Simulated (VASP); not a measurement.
Write the native input for VASP 6.6.1 that does the following.

| Quantity | Value |
| --- | --- |
| Task | single point |
| Functional | PBE |
| Dispersion | D3(BJ) |
| Potentials or basis | VASP PAW PBE potentials, release 64 (Co, Ni, O) |
| Cutoff | 600 eV |
| k mesh | 7 × 7 × 5 |
| Occupations | methfessel-paxton, width 0.02 eV |
| Spin | collinear spin, ferromagnetic start |
| Starting moments | [2.5, 1.5, 0.0, 0.0] μB |
| Dipole correction | no |
| Further INCAR settings | ALGO = Normal; EDIFF = 1e-06; NBANDS = 28 |

The structure of CoNiO2 lies in POSCAR:

```
CoNiO2
1.0
    3.0143330000      0.0000000000      0.0000000000
    0.0000000000      3.0143330000      0.0000000000
    0.0000000000      0.0000000000      4.2222850000
Co Ni O
1 1 2
Direct
    0.5000000000      0.5000000000      0.5000000000
    0.0000000000      0.0000000000      0.0000000000
    0.5000000000      0.5000000000      0.0000000000
    0.0000000000      0.0000000000      0.5000000000
```

The input as run:

INCAR

```
PREC     = Accurate       # precision mode
ENCUT    = 600            # plane-wave cutoff, eV
EDIFF    = 1E-6           # SCF threshold, eV
ISMEAR   = 1              # smearing method
SIGMA    = 0.02           # smearing width, eV
LREAL    = F              # projectors in reciprocal space
LASPH    = T              # aspherical terms in the spheres
NELM     = 200            # most SCF steps
ALGO     = Normal         # electronic algorithm
ISIF     = 2              # what is computed and relaxed
LWAVE    = F              # write WAVECAR
LCHARG   = F              # write CHGCAR
ISPIN    = 2              # spin polarisation
MAGMOM   = 2.5 1.5 0 0    # initial moments
LORBIT   = 11             # projections on sites
LMAXMIX  = 4              # l up to which the mixer works
GGA      = PE             # functional
IVDW     = 12             # dispersion correction
NBANDS   = 28             # bands
GGA_COMPAT= F
```

KPOINTS

```
Automatic mesh
0
Gamma
  7 7 5
```

Potentials or basis: VASP PAW PBE potentials, release 64 (Co, Ni, O).

Command:

```sh
$ cat potpaw_PBE.64/Co/POTCAR potpaw_PBE.64/Ni/POTCAR potpaw_PBE.64/O/POTCAR > POTCAR
$ mpirun -np 1 vasp_std > vasp.out
```

Results of the run:

| Quantity | Value |
| --- | --- |
| Pressure | -7.8 GPa |
| Net moment | 4.04 μB per cell |
| Site moments | Co +2.32; Ni +1.24; O +0.19, +0.22 μB |
| Valence electrons inside the program's atomic spheres | Co 7.81; Ni 8.94; O 4.95, 4.96 |
| Dispersion energy per atom | -0.257 eV |

Caveat: three body term missing; the cell stands under tension.

Wall time 110 s on 1 thread of Intel Xeon 8481C, with other jobs on the host, peak memory 0.23 GiB.
